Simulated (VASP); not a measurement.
# LiH12ClO6 in VASP: notebook, part 2 of 2

VASP 6.6.1. The steps go on from the part before.

## (3) Molecular dynamics, PBE+D3(BJ)

Contents of INCAR:

```
SYSTEM = LiH12ClO6
ALGO = Normal ; EDIFF = 1E-5
ENCUT = 550 ; GGA = PE
GGA_COMPAT = .False. ; IBRION = 0
ISIF = 2 ; ISMEAR = -1
ISYM = 0 ; IVDW = 12
LANGEVIN_GAMMA = 20 20 20 20 ; LASPH = .True.
LCHARG = .True. ; LREAL = .False.
LWAVE = .False. ; MAXMIX = 40
MDALGO = 3 ; NBANDS = 45
NELM = 120 ; NELMIN = 4
NSW = 40 ; POTIM = 0.5
PREC = Normal ; RANDOM_SEED = 472536 0 0
SIGMA = 0.02 ; TEBEG = 350.0
TEEND = 350.0
```

Contents of KPOINTS:

```
k-points
0
Gamma
  1 1 1
  0 0 0
```

Contents of POSCAR:

```
LiH12ClO6
1.0
    5.8635890000      0.0000000000      0.0000000000
    0.0000000000      5.8635890000      0.0000000000
    0.0000000000      0.0000000000      5.8635890000
O H Li Cl
6 12 1 1
Direct
    0.2916456400      0.1729908200      0.8861985300
    0.6608145600      0.6618486900      0.4322520900
    0.4601325500      0.1754176900      0.3605339100
    0.8292511700      0.2737700100      0.6654483400
    0.7948606100      0.8760971700      0.8481015200
    0.2635994600      0.5631626400      0.6484659600
    0.4193315300      0.0767094200      0.9340371400
    0.3474739500      0.2529691500      0.7501302000
    0.5133866300      0.6227528300      0.5068979100
    0.7478443300      0.7266422900      0.5599806600
    0.3874274900      0.0303845200      0.3171024900
    0.3833657900      0.2832853100      0.2572886500
    0.7424411400      0.3049143500      0.5252508900
    0.9886398800      0.3170062500      0.6371812000
    0.7901444000      1.0305417800      0.7711765000
    0.9525684500      0.8778272600      0.9110217900
    0.2376348900      0.6254171500      0.8018765800
    0.1801267900      0.6589891300      0.5390463000
    0.7397251100      0.7187039200      0.1337343900
    0.1556914400      0.7513606300      0.1765971600
```

Potentials or basis: VASP PAW PBE potentials, release 64 (O, H, Li_sv, Cl).

The run is started by

```console
cat potpaw_PBE.64/O/POTCAR potpaw_PBE.64/H/POTCAR potpaw_PBE.64/Li_sv/POTCAR potpaw_PBE.64/Cl/POTCAR > POTCAR
mpirun -np 1 vasp_gam > vasp.out
```

OUTCAR:

```text
SYSTEM = LiH12ClO6
   EDIFF = 1E-5
   ENCUT = 550
   GGA = PE
   IBRION = 0
   ISIF = 2
   ISMEAR = -1
   ISYM = 0
   IVDW = 12
   LASPH = .True.
   LREAL = .False.
   NELM = 120
   NELMIN = 4
   NSW = 40
   POTIM = 0.5
   PREC = Normal
   TEBEG = 350.0
 IVDW          = 12

 ion  position               nearest neighbor table
   1  0.292  0.173  0.886-   7 0.98   8 0.98
   2  0.661  0.662  0.432-  10 0.98   9 1.00  19 1.84
   3  0.460  0.175  0.361-  12 0.98  11 0.98
   4  0.829  0.274  0.665-  14 0.98  13 0.98
   5  0.795  0.876  0.848-  16 1.00  15 1.01  19 1.94
   6  0.264  0.563  0.648-  17 0.98  18 0.98
   7  0.419  0.077  0.934-   1 0.98
   8  0.347  0.253  0.750-   1 0.98
   9  0.513  0.623  0.507-   2 1.00
  10  0.748  0.727  0.560-   2 0.98
  11  0.387  0.030  0.317-   3 0.98
  12  0.383  0.283  0.257-   3 0.98
  13  0.742  0.305  0.525-   4 0.98
  14  0.989  0.317  0.637-   4 0.98
  15  0.790  0.031  0.771-   5 1.01
  16  0.953  0.878  0.911-   5 1.00
  17  0.238  0.625  0.802-   6 0.98
  18  0.180  0.659  0.539-   6 0.98
  19  0.740  0.719  0.134-   2 1.84   5 1.94  20 2.46
  20  0.156  0.751  0.177-  19 2.46

IMPORTANT INFORMATION: All symmetrisations will be switched off!
NOSYMM: (Re-)initialisation of all symmetry stuff for point group C_1.

----------------------------------------------------------------------------------------

                                     Primitive cell

  volume of cell :     201.6000

  direct lattice vectors                    reciprocal lattice vectors
     5.863589000  0.000000000  0.000000000     0.170544013  0.000000000  0.000000000
     0.000000000  5.863589000  0.000000000     0.000000000  0.170544013  0.000000000
     0.000000000  0.000000000  5.863589000     0.000000000  0.000000000  0.170544013

  length of vectors
     5.863589000  5.863589000  5.863589000     0.170544013  0.170544013  0.170544013

  position of ions in fractional coordinates (direct lattice)
     0.291645640  0.172990820  0.886198530
     0.660814560  0.661848690  0.432252090
     0.460132550  0.175417690  0.360533910
     0.829251170  0.273770010  0.665448340
     0.794860610  0.876097170  0.848101520
     0.263599460  0.563162640  0.648465960
[... 109 lines left out ...]
   LORBIT       =      0    0 simple, 1 ext, 2 COOP (PROOUT), +10 PAW based schemes
   GGA     = PE    functional components
   LHFCALC =     F    Hartree Fock is set to
   AEXX    =    0.0000 exact exchange contribution
   IVDW    =    12    specifies the selected vdW correction
   LEPSILON=     F    determine dielectric tensor
   LRPA    =     F    only Hartree local field effects (RPA)
 molecular dynamics for ions
 non-spin polarized calculation
  energy-cutoff  :      550.00
  volume of cell :      201.60
 maximum number of plane-waves:      2944
   NGX = 23   NGY = 23   NGZ = 23

--------------------------------------- Ionic step        1  -------------------------------------------

 number of electron      57.9999994 magnetization

 Free energy of the ion-electron system (eV)
  ---------------------------------------------------
  ext. energy  EPLUGINS =         0.00000000
  ---------------------------------------------------
  free energy    TOTEN  =       -94.41379078 eV

  energy without entropy =      -94.41379078  energy(sigma->0) =      -94.41379078

------------------------ aborting loop because EDIFF is reached ----------------------------------------

 Edisp (eV)   -1.00394

 E8    (eV) :    -0.2462
[... 185 lines left out ...]
  ENERGY OF THE ELECTRON-ION-THERMOSTAT SYSTEM (eV)
  ---------------------------------------------------
% ion-electron   TOTEN  =       -95.328536  see above
  kinetic energy EKIN   =         0.836237
  kin. lattice  EKIN_LAT=         0.000000  (temperature  323.47 K)
  nose potential ES     =         0.000000
  nose kinetic   EPS    =         0.000000
  ---------------------------------------------------
  total energy   ETOTAL =       -94.492299 eV

[... ionic steps 4 to 37 ...]

--------------------------------------- Ionic step       38  -------------------------------------------

 number of electron      58.0000042 magnetization

------------------------ aborting loop because EDIFF is reached ----------------------------------------
[... 131 lines left out ...]
--------------------------------------- Ionic step       40  -------------------------------------------

 number of electron      58.0000049 magnetization

 Free energy of the ion-electron system (eV)
  ---------------------------------------------------
  ext. energy  EPLUGINS =         0.00000000
  ---------------------------------------------------
  free energy    TOTEN  =       -94.03893247 eV

  energy without entropy =      -94.03893247  energy(sigma->0) =      -94.03893247

 E-fermi :  -1.9894     XC(G=0):  -7.3447

 val. band max:       -2.5486523007   @ k =   0.0000   0.0000   0.0000
 cond. band min:       2.0192765711   @ k =   0.0000   0.0000   0.0000
 fundamental gap:      4.5679288718
 Fermi energy:        -1.9894125551

 k-point     1 :       0.0000    0.0000    0.0000
  band No.  band energies     occupation
      1     -45.8785      2.00000
      2     -21.7299      2.00000
      3     -21.3229      2.00000
      4     -21.0360      2.00000
      5     -20.9778      2.00000
      6     -20.7484      2.00000
[... 33 lines left out ...]
     40       8.0726      0.00000
     41       8.3058      0.00000
 [bands above 41 left out]

------------------------ aborting loop because EDIFF is reached ----------------------------------------

 Edisp (eV)   -1.00603

 E8    (eV) :    -0.2466
[... 49 lines left out ...]
  ENERGY OF THE ELECTRON-ION-THERMOSTAT SYSTEM (eV)
  ---------------------------------------------------
% ion-electron   TOTEN  =       -95.044966  see above
  kinetic energy EKIN   =         0.609247
  kin. lattice  EKIN_LAT=         0.000000  (temperature  235.67 K)
  nose potential ES     =         0.000000
  nose kinetic   EPS    =         0.000000
  ---------------------------------------------------
  total energy   ETOTAL =       -94.435719 eV
```

Run time: 5.8 min. Hardware: 1 thread of Intel Xeon (Emerald Rapids), shared host; peak memory 0.25 GiB.

Results:

* Dispersion energy per atom: -0.050 eV

Caveat: the k points lie up to 1.07 Å⁻¹ apart, too coarse for converged energies, forces and pressures.
